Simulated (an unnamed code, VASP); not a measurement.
**One calculation of AlGa3N4, two programs**

The input INCAR:

```
SYSTEM = AlGa3N4
PREC = Accurate ; ENCUT = 1330
EDIFF = 1E-6 ; ISMEAR = 0
SIGMA = 0.05 ; LREAL = .False.
LASPH = .True. ; NELM = 120
ALGO = Normal ; ISIF = 2
LWAVE = .False. ; LCHARG = .True.
GGA = CA ; LELF = .True.
LVHAR = .True. ; NBANDS = 41
GGA_COMPAT = .False.
```

Contents of KPOINTS:

```
regular mesh
0
Gamma
  6 6 6
  0 0 0
```

The input POSCAR:

```
AlGa3N4
1.0
    4.4267521656      0.0515716627      0.0515716627
    0.0515716627      4.4267521656      0.0515716627
    0.0515716627      0.0515716627      4.4267521656
Al Ga N
1 3 4
Direct
    0.0000000000      0.0000000000      0.0000000000
    0.5000000000      0.5000000000      0.0000000000
    0.5000000000      0.0000000000      0.5000000000
    0.0000000000      0.5000000000      0.5000000000
    0.7548078379      0.7548078379      0.2451921621
    0.7548078379      0.2451921621      0.7548078379
    0.2451921621      0.7548078379      0.7548078379
    0.2451921621      0.2451921621      0.2451921621
```

Input for the unnamed code:

```yaml
crystal:
  lattice:
    - [4.4267521656, 0.0515716627, 0.0515716627]
    - [0.0515716627, 4.4267521656, 0.0515716627]
    - [0.0515716627, 0.0515716627, 4.4267521656]
  atoms:
    - { symbol: Al, position: [0.0, 0.0, 0.0] }
    - { symbol: Ga, position: [0.5, 0.5, 0.0] }
    - { symbol: Ga, position: [0.5, 0.0, 0.5] }
    - { symbol: Ga, position: [0.0, 0.5, 0.5] }
    - { symbol: "N", position: [0.7548078379, 0.7548078379, 0.2451921621] }
    - { symbol: "N", position: [0.7548078379, 0.2451921621, 0.7548078379] }
    - { symbol: "N", position: [0.2451921621, 0.7548078379, 0.7548078379] }
    - { symbol: "N", position: [0.2451921621, 0.2451921621, 0.2451921621] }
basis:
  ecutwfc: 520.0
kpoints:
  mp_grid: { grid: [6, 6, 6] }
hamiltonian:
  xc: lda
  pseudopotentials: { kind: paw, paw: { folder: soft_1 } }
scf:
  occupations: { method: gaussian, width: 0.05 }
output:
  forces: true
  stress: true
  eigenvalues: true
  write_density: true
  write_potential: true
  elf: true
  volumetric_format: npy
```

Change from the starting cell: equal engineering shear yz, xz and xy +0.0233, equal normal strain along x, y and z +0.0000.

Alike in both runs: task single point; functional LDA; k mesh 6 × 6 × 6; occupations gaussian, width 0.05 eV; no spin polarisation.

|  | VASP | unnamed code |
| --- | --- | --- |
| version | VASP 6.6.1 | unnamed code |
| potentials or method | VASP PAW LDA potentials, release 64 (Al, Ga_d, N_h) | scalar-relativistic, plane waves, PAW |
| plane-wave cutoff (eV) | 1330 | 520 |
| valence electrons in the cell | 62 | 62 |

|  | VASP | unnamed code | unnamed code less VASP |
| --- | --- | --- | --- |
| gap on the k mesh at the Fermi level (eV) | 2.49 | 2.48 | -0.010 |
| least direct gap on the mesh (eV) | 2.49 | 2.48 | -0.010 |
| pressure (GPa) | 1.4 | 0.4 | -0.99 |
| traceless stress, the component that is largest in VASP (GPa) | -4.84 | -4.77 | +0.070 |
| rms of the force components (eV/Å) | 0.192 | 0.183 | -0.0089 |

The unnamed code warns that its potentials were made for another functional, while VASP's fit it. LDA's correlation is that of Perdew and Zunger in VASP and of Perdew and Wang (1992) in the unnamed code. Atom by atom the forces differ by 0.015 eV/Å (rms over components).

Time and hardware:

- unnamed code: 9.1 s of wall time on 2 threads of an Arm Neoverse V2, started by `dft run input.yaml --threads 2 --pin off --max-ram 4096MiB --backend cpu --events-out ev --progress --plain --runs-dir out`.

Each run was timed once on a host shared with other jobs, which can slow it. A run may also have computed things that aren't shown. The unnamed code was a development build. These times show the scale of the cost.
